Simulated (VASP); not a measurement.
# GaN in VASP: notebook

GaN is run at these levels: LDA; tasks: single point.

All numbers are computed with VASP 6.6.1; they aren't measurements. Logs are shortened: lines on timing, memory, paths and dates and some standing lists are left out, and cuts for length are marked.

## 1. The cell of the first run

The cell holds a slab with vacuum, 2 atoms: a = 2.978 Å, b = 2.978 Å, c = 28.000 Å, α = 90.00°, β = 90.00°, γ = 120.00°.

## 2. Single point, LDA

Input file INCAR:

```
SYSTEM = GaN
PREC = Accurate
ENCUT = 520
EDIFF = 1E-6
ISMEAR = 0
SIGMA = 0.02
LREAL = .False.
LASPH = .True.
NELM = 120
ALGO = Normal
ISIF = 2
LWAVE = .False.
LCHARG = .False.
LDIPOL = .True.
IDIPOL = 3
DIPOL = 0.5 0.5 0.500
NBANDS = 16
GGA_COMPAT = .False.
NELMDL = -8
```

Input file KPOINTS:

```
Automatic mesh
0
Gamma
  12 12 1
  0 0 0
```

Input file POSCAR:

```
GaN
1.0
    2.9780000000      0.0000000000      0.0000000000
   -1.4890000000      2.5790236525      0.0000000000
    0.0000000000      0.0000000000     28.0000000000
Ga N
1 1
Direct
    0.3333333333      0.6666666667      0.5076607143
    0.6666666667      0.3333333333      0.4923392857
```

Potentials or basis: VASP PAW LDA potentials, release 64 (Ga_d, N).

Launch:

```
$ cat potpaw_LDA.64/Ga_d/POTCAR potpaw_LDA.64/N/POTCAR > POTCAR
$ mpirun -np 1 vasp_std > vasp.out
```

OUTCAR:

```text
SYSTEM = GaN
   PREC = Accurate
   ENCUT = 520
   EDIFF = 1E-6
   ISMEAR = 0
   LREAL = .False.
   LASPH = .True.
   NELM = 120
   ISIF = 2
   NELMDL = -8

 ion  position               nearest neighbor table
   1  0.333  0.667  0.508-   2 1.77   2 1.77   2 1.77
   2  0.667  0.333  0.492-   1 1.77   1 1.77   1 1.77

  LATTYP: Found a hexagonal cell.
 ALAT       =     2.9780000000
 C/A-ratio  =     9.4022834117

  Lattice vectors:

 A1 = (   2.9780000000,   0.0000000000,   0.0000000000)
 A2 = (  -1.4890000000,   2.5790236525,   0.0000000000)
 A3 = (   0.0000000000,   0.0000000000,  28.0000000000)

Analysis of symmetry for initial positions (statically):
=====================================================================
 Subroutine PRICEL returns:
 Original cell was already a primitive cell.

 Routine SETGRP: Setting up the symmetry group for a
 hexagonal supercell.

 Subroutine GETGRP returns: Found  6 space group operations
 (whereof  6 operations were pure point group operations)
 out of a pool of 24 trial point group operations.

The static configuration has the point symmetry C_3v.

Analysis of symmetry for dynamics (positions and initial velocities):
=====================================================================
 Subroutine PRICEL returns:
 Original cell was already a primitive cell.

 Routine SETGRP: Setting up the symmetry group for a
 hexagonal supercell.

 Subroutine GETGRP returns: Found  6 space group operations
 (whereof  6 operations were pure point group operations)
 out of a pool of 24 trial point group operations.

The dynamic configuration has the point symmetry C_3v.

 Subroutine INISYM returns: Found  6 space group operations
 (whereof  6 operations are pure point group operations),
 and found     1 'primitive' translations

----------------------------------------------------------------------------------------

                                     Primitive cell

  volume of cell :     215.0493

  direct lattice vectors                    reciprocal lattice vectors
     2.978000000  0.000000000  0.000000000     0.335795836  0.193871816  0.000000000
    -1.489000000  2.579023653  0.000000000     0.000000000  0.387743633  0.000000000
     0.000000000  0.000000000 28.000000000     0.000000000  0.000000000  0.035714286

  length of vectors
     2.978000000  2.978000000 28.000000000     0.387743633  0.387743633  0.035714286

  position of ions in fractional coordinates (direct lattice)
     0.333333333  0.666666667  0.507660714
     0.666666667  0.333333333  0.492339286

  ion indices of the primitive-cell ions
   primitive index   ion index
                 1           1
                 2           2

----------------------------------------------------------------------------------------

 KPOINTS: Automatic mesh

Automatic generation of k-mesh.
 Grid dimensions read from file:
 generate k-points for:   12   12    1

 Generating k-lattice:

  Cartesian coordinates                     Fractional coordinates (reciprocal lattice)
     0.027982986  0.016155985  0.000000000     0.083333333 -0.000000000  0.000000000
     0.000000000  0.032311969  0.000000000     0.000000000  0.083333333  0.000000000
     0.000000000  0.000000000  0.035714286     0.000000000  0.000000000  1.000000000

  Length of vectors
     0.032311969  0.032311969  0.035714286

  Shift w.r.t. Gamma in fractional coordinates (k-lattice)
     0.000000000  0.000000000  0.000000000

 Subroutine IBZKPT returns following result:
 ===========================================

 Found     19 irreducible k-points:

 Following reciprocal coordinates:
            Coordinates               Weight
  0.000000  0.000000  0.000000      1.000000
  0.083333  0.000000  0.000000      6.000000
  0.166667 -0.000000  0.000000      6.000000
  0.250000  0.000000  0.000000      6.000000
  0.333333  0.000000  0.000000      6.000000
  0.416667  0.000000  0.000000      6.000000
[... 11 lines left out ...]
  0.333333  0.250000  0.000000     12.000000
  0.333333  0.333333  0.000000      2.000000
   k-points           NKPTS =     19   k-points in BZ     NKDIM =     19   number of bands    NBANDS=     16
   number of dos      NEDOS =    301   number of ions     NIONS =      2
   total plane-waves  NPLWV = 120960
   dimension x,y,z NGX =    24 NGY =   24 NGZ =  210
   dimension x,y,z NGXF=    48 NGYF=   48 NGZF=  420
   ions per type =               1   1
   NGX,Y,Z   is equivalent  to a cutoff of  13.40, 13.40, 12.47 a.u.
   NGXF,Y,Z  is equivalent  to a cutoff of  26.80, 26.80, 24.94 a.u.
 SYSTEM =  GaN
   PREC   = accura    normal or accurate (medium, high low for compatibility)
   ISTART =      0    job   : 0-new  1-cont  2-samecut
   ICHARG =      2    charge: 1-file 2-atom 10-const
   ISPIN  =      1    spin polarized calculation?
   LNONCOLLINEAR =      F non collinear calculations
   LSORBIT =      F    spin-orbit coupling
   LASPH  =      T    aspherical Exc in radial PAW
   ENCUT  =  520.0 eV  38.22 Ry    6.18 a.u.   5.54  5.54 52.06*2*pi/ulx,y,z
   NELM   =    120;   NELMIN=  2; NELMDL= -8     # of ELM steps
   EDIFF  = 0.1E-05   stopping-criterion for ELM
   LREAL  =      F    real-space projection
   EDIFFG = 0.1E-04   stopping-criterion for IOM
   NSW    =      0    number of steps for IOM
   IBRION =     -1    ionic relax: 0-MD 1-quasi-New 2-CG
   NFREE  =      0    steps in history (QN), initial steepest desc. (CG)
   ISIF   =      2    stress and relaxation
   ISYM   =      2    0-nonsym 1-usesym 2-fastsym
   POTIM  = 0.5000    time-step for ionic-motion
   TEBEG  =    0.0;   TEEND  =   0.0 temperature during run
   PSTRESS=    0.0 pullay stress
   NELECT =      18.0000    total number of electrons
   NUPDOWN=      -1.0000    fix difference up-down
   EMIN   =  10.00;   EMAX   =-10.00  energy-range for DOS
   EFERMI =   0.00;   METHOD = LEGACY
   ISMEAR =     0;   SIGMA  =   0.02  broadening in eV -4-tet -1-fermi 0-gaus
   EFERMI_NEDOS =   21; number of points for ismear=-14 and -15
   IALGO  =     38    algorithm
   IMIX   =      4    mixing-type and parameters
     AMIX     =   0.40;   BMIX     =  1.00
     AMIX_MAG =   1.60;   BMIX_MAG =  1.00
  volume/ion in A,a.u.               =     107.52       725.61
  Fermi-wavevector in a.u.,A,eV,Ry     =   0.716121  1.353272  6.977463  0.512829
  Thomas-Fermi vector in A             =   1.804459
   LORBIT       =      0    0 simple, 1 ext, 2 COOP (PROOUT), +10 PAW based schemes
   GGA     = CA    functional components
   LHFCALC =     F    Hartree Fock is set to
   AEXX    =    0.0000 exact exchange contribution
   IVDW    =     0    specifies the selected vdW correction
   LEPSILON=     F    determine dielectric tensor
   LRPA    =     F    only Hartree local field effects (RPA)
 non-spin polarized calculation
 Gauss-broadening in eV      SIGMA  =   0.02
  energy-cutoff  :      520.00
  volume of cell :      215.05
 maximum number of plane-waves:      5883
 NGX is ok and might be reduce to    24
   NGX = 11   NGY = 11   NGZ =105

 number of electron      18.0000007 magnetization

 dipolmoment           0.000000      0.000000     -0.112121 electrons x Angstroem

 Free energy of the ion-electron system (eV)
  ---------------------------------------------------
  ext. energy  EPLUGINS =         0.00000000
  ---------------------------------------------------
  free energy    TOTEN  =       -12.25101849 eV

  energy without entropy =      -12.25101849  energy(sigma->0) =      -12.25101849

 E-fermi :  -4.0729     XC(G=0):  -1.7594

 val. band max:       -4.1654749676   @ k =   0.0000   0.0000   0.0000
 cond. band min:      -2.5488835271   @ k =   0.0000   0.0000   0.0000
 fundamental gap:      1.6165914405
 Fermi energy:        -4.0728527997

 k-point     1 :       0.0000    0.0000    0.0000
  band No.  band energies     occupation
      1     -20.4889      2.00000
      2     -17.9940      2.00000
      3     -17.9940      2.00000
      4     -17.5087      2.00000
      5     -17.5087      2.00000
      6     -17.0495      2.00000
[... 8 lines left out ...]
     15       2.3727      0.00000
     16       2.6377      0.00000

 k-point     2 :       0.0833    0.0000    0.0000
  band No.  band energies     occupation
      1     -20.4155      2.00000
      2     -17.9929      2.00000
      3     -17.9684      2.00000
      4     -17.5248      2.00000
      5     -17.5085      2.00000
      6     -17.0101      2.00000
[... 8 lines left out ...]
     15       2.5403      0.00000
     16       2.7897      0.00000

 k-point     3 :       0.1667   -0.0000    0.0000
  band No.  band energies     occupation
      1     -20.2214      2.00000
      2     -17.9759      2.00000
      3     -17.8998      2.00000
      4     -17.5648      2.00000
      5     -17.5054      2.00000
      6     -16.8867      2.00000
[... 8 lines left out ...]
     15       2.9956      0.00000
     16       3.2479      0.00000

 k-point     4 :       0.2500    0.0000    0.0000
  band No.  band energies     occupation
      1     -19.9814      2.00000
      2     -17.9207      2.00000
      3     -17.8126      2.00000
      4     -17.6091      2.00000
      5     -17.4908      2.00000
      6     -16.6502      2.00000
[... 8 lines left out ...]
     15       3.6894      0.00000
     16       3.9266      0.00000
[... 229 lines left out ...]
 k-point    17 :       0.2500    0.2500    0.0000
  band No.  band energies     occupation
      1     -19.6199      2.00000
      2     -17.7945      2.00000
      3     -17.7232      2.00000
      4     -17.6451      2.00000
      5     -17.4520      2.00000
      6     -15.4886      2.00000
[... 8 lines left out ...]
     15       5.3725      0.00000
     16       6.2218      0.00000

 k-point    18 :       0.3333    0.2500    0.0000
  band No.  band energies     occupation
      1     -19.5728      2.00000
      2     -17.7563      2.00000
      3     -17.7255      2.00000
      4     -17.6373      2.00000
      5     -17.4654      2.00000
      6     -15.0645      2.00000
[... 8 lines left out ...]
     15       6.1407      0.00000
     16       6.9049      0.00000

 k-point    19 :       0.3333    0.3333    0.0000
  band No.  band energies     occupation
      1     -19.5532      2.00000
      2     -17.7500      2.00000
      3     -17.7031      2.00000
      4     -17.6507      2.00000
      5     -17.4835      2.00000
      6     -14.8865      2.00000
[... 8 lines left out ...]
     15       7.1509      0.00000
     16       7.3861      0.00000

------------------------ aborting loop because EDIFF is reached ----------------------------------------

 vacuum level on the upper side and lower side of the slab       (xc-potential included)        -1.304         1.288

  FORCE on cell =-STRESS in cart. coord.  units (eV):
  Direction    XX          YY          ZZ          XY          YZ          ZX
  --------------------------------------------------------------------------------------
  -------------------------------------------------------------------------------------
  Total        6.0944709      6.0944709     -0.5514802      0.0000000     -0.0000000      0.0000000
  in kB       45.4055081     45.4055081     -4.1086815      0.0000000     -0.0000000      0.0000000
  external PRESSURE =      28.9007782 kB  Pullay stress =       0.0000000 kB

 VOLUME and BASIS-vectors are now :
 -----------------------------------------------------------------------------
  energy-cutoff  :      520.00
  volume of cell :      215.05
      direct lattice vectors                 reciprocal lattice vectors
     2.978000000  0.000000000  0.000000000     0.335795836  0.193871816  0.000000000
    -1.489000000  2.579023653  0.000000000     0.000000000  0.387743633  0.000000000
     0.000000000  0.000000000 28.000000000     0.000000000  0.000000000  0.035714286

 POSITION                                       TOTAL-FORCE (eV/Angst)
 -----------------------------------------------------------------------------------
     -0.00000      1.71935     14.21450         0.000000      0.000000     -1.248608
      1.48900      0.85967     13.78550        -0.000000     -0.000000      1.248608
 -----------------------------------------------------------------------------------
    total drift:                               -0.000000     -0.000000      0.000531

  FREE ENERGIE OF THE ION-ELECTRON SYSTEM (eV)
  ---------------------------------------------------
  free  energy   TOTEN  =       -12.2510184948 eV

  energy  without entropy=      -12.2510184948  energy(sigma->0) =      -12.25101849

 vacuum level on the upper side and lower side of the slab        -0.248         2.394
```

Run time: 3.7 min. Hardware: 1 thread of Intel Xeon 8481C, shared host; peak memory 0.29 GiB.

Results:

```
Free energy            : -12.2510 eV
Largest force          : 1.249 eV/Å
Band gap on the k mesh : 1.62 eV
```

Forces in eV/Å, atoms in the order of the input:
```
Ga   0.000  0.000 -1.249
N    0.000  0.000  1.249
```

## 3. Single point, LDA

This run uses another cell than the first one.

Input file INCAR:

```
PREC = Accurate ; ENCUT = 520
EDIFF = 1E-6 ; ISMEAR = 0
SIGMA = 0.02 ; LREAL = False
LASPH = True ; NELM = 120
ALGO = Normal ; ISIF = 2
LWAVE = False ; LCHARG = True
LDIPOL = True ; IDIPOL = 3
DIPOL = 0.5 0.5 0.500 ; LELF = True
LVHAR = True ; LVACPOTAV = True
NBANDS = 16 ; GGA_COMPAT = False
NELMDL = -8
```

Input file KPOINTS:

```
Automatic mesh
0
Gamma
  12 12 1
```

Input file POSCAR:

```
GaN
1.0
    3.1600000000      0.0000000000      0.0000000000
   -1.5800000000      2.7366402760      0.0000000000
    0.0000000000      0.0000000000     28.0000000000
Ga N
1 1
Direct
    0.3333333333      0.6666666667      0.5076607143
    0.6666666667      0.3333333333      0.4923392857
```

Potentials or basis: VASP PAW LDA potentials, release 64 (Ga_d, N).

Launch:

```
$ cat potpaw_LDA.64/Ga_d/POTCAR potpaw_LDA.64/N/POTCAR > POTCAR
$ mpirun -np 1 vasp_std > vasp.out
```

It took 2.1 min on 1 thread of Intel Xeon (Emerald Rapids), shared host; peak memory 0.29 GiB.

The run converged. Its results:

```yaml
Free_energy: -12.5406 eV
Largest_force: 1.985 eV/Å
Band_gap_on_the_k_mesh: 1.90 eV
```

Forces in eV/Å, atoms in the order of the input:
```
Ga   0.000  0.000 -1.985
N    0.000  0.000  1.985
```

Levels at points of the mesh, in eV from the valence-band top:
```
           k point  band 6  band 7  band 8  band 9  band 10  band 11  band 12  band 13
(0.00, 0.00, 0.00)  -12.58   -3.06    0.00    0.00     1.90     4.39     4.93     5.65
(0.50, 0.00, 0.00)  -11.11   -5.95   -1.68   -0.55     3.37     5.48     8.26     9.31
```
